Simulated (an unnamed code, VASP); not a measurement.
**PbO2: VASP beside the unnamed code**

```xyz
6
Lattice="-2.1100 2.1100 5.3927 2.1100 -2.1100 5.3927 2.1100 2.1100 -5.3927" Properties=species:S:1:pos:R:3 pbc="T T T"
Pb    0.0000    0.0000    0.0000
Pb    0.0000    2.1100    2.6964
O     0.0000    0.0000    8.6091
O     0.0000    0.0000    2.1763
O     0.0000    2.1100    4.8726
O     0.0000    2.1100    0.5201
```

Alike in both runs: functional r2SCAN; k mesh 8 × 8 × 8; occupations gaussian, width 0.1 eV; no spin polarisation.

The unnamed code relaxed the structure, and its values are those at the end. VASP's run is a single point on that final structure, the one shown.

|  | VASP | unnamed code |
| --- | --- | --- |
| version | VASP 6.6.1 | unnamed code |
| potentials or method | VASP PAW PBE potentials, release 64 (Pb_d, O), cutoff 520 eV | scalar-relativistic, plane waves, PAW |
| valence electrons in the cell | 52 | 52 |

|  | VASP | unnamed code | unnamed code less VASP |
| --- | --- | --- | --- |
| pressure (GPa) | 0.8 | 0.0 | -0.81 |
| rms of the force components (eV/Å) | 0.013 | 0.005 | -0.0079 |

VASP's potentials were made for PBE, not for r2SCAN.

Spin-orbit coupling is off throughout.

Run times:

- unnamed code: 88 s of wall time on 2 threads of an Intel Xeon Platinum 8488C (Sapphire Rapids), started by `dft run input.yaml --threads 2 --pin off --max-ram 5120MiB --backend cpu --events-out ev --progress --plain --runs-dir out`.

Each run was timed once on a shared host, so it is rough. The unnamed code's time covers its whole relaxation, of 9 steps. The unnamed code was a development build. These times show the scale of the cost.
